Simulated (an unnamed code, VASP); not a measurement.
# CdTe: VASP beside the unnamed code

The input INCAR:

```
SYSTEM = CdTe
ALGO = Normal
EDIFF = 1E-7
ENCUT = 520
GGA = PE
ISIF = 2
ISMEAR = 0
LASPH = .TRUE.
LCHARG = .FALSE.
LREAL = .FALSE.
LWAVE = .FALSE.
NBANDS = 16
NELM = 100
PREC = Accurate
SIGMA = 0.02
```

Contents of KPOINTS:

```
k-points
0
G
  8 8 8
  0 0 0
```

File POSCAR:

```
CdTe
1.0
    0.0000000000      3.2050000000      3.2050000000
    3.2050000000      0.0000000000      3.2050000000
    3.2050000000      3.2050000000      0.0000000000
Cd Te
1 1
Direct
    0.0234009360      0.0234009360     -0.0234009360
    0.7500000000      0.7500000000      0.7500000000
```

Input for the unnamed code:

```yaml
crystal:
  lattice:
    - [0.0, 3.205, 3.205]
    - [3.205, 0.0, 3.205]
    - [3.205, 3.205, 0.0]
  atoms:
    - { symbol: Cd, position: [0.023400936, 0.023400936, -0.023400936] }
    - { symbol: Te, position: [0.75, 0.75, 0.75] }
basis:
  ecutwfc: 420
kpoints:
  mp_grid: { grid: [8, 8, 8] }
hamiltonian:
  xc: pbe
scf:
  occupations: { method: gaussian, width: 0.02 }
output:
  forces: true
  stress: true
  eigenvalues: true
  write_density: true
  write_potential: true
  elf: true
  volumetric_format: npy
```

Change from the starting cell: one atom moved.

Alike in both runs: task single point; functional PBE; k mesh 8 × 8 × 8; occupations gaussian, width 0.02 eV; no spin polarisation.

```csv
,VASP,unnamed code
version,VASP 6.6.1,unnamed code
potentials or method,"VASP PAW PBE potentials, release 64 (Cd, Te), cutoff 520 eV","scalar-relativistic, plane waves, PAW"
valence electrons in the cell,18,36
```

```tsv
	VASP	unnamed code	unnamed code less VASP
gap on the k mesh at the Fermi level (eV)	0.80	0.80	+0.002
least direct gap on the mesh (eV)	0.80	0.80	+0.002
pressure (GPa)	4.8	4.6	-0.16
traceless stress, the component that is largest in VASP (GPa)	-2.93	-2.87	+0.055
rms of the force components (eV/Å)	0.456	0.448	-0.0076
```

Atom by atom the forces differ by 0.008 eV/Å (rms over components). The functional is the same, so the differences come from potentials, cutoffs and numerics. VASP's potentials hold 18 valence electrons a cell and the unnamed code's 36, so a difference there can come from the potentials and not from the codes.

Spin-orbit coupling is off throughout.

Run times:

- unnamed code: 28 s of wall time on 1 thread (processor not recorded), started by `dft run input.yaml --threads 1 --pin off --max-ram 1331MiB --backend cpu --events-out ev --progress --plain --runs-dir out`.

Each time is that of a single run on a host shared with other jobs, which can slow it. A time includes anything else that the run computed. The unnamed code was a development build. These times show the scale of the cost.
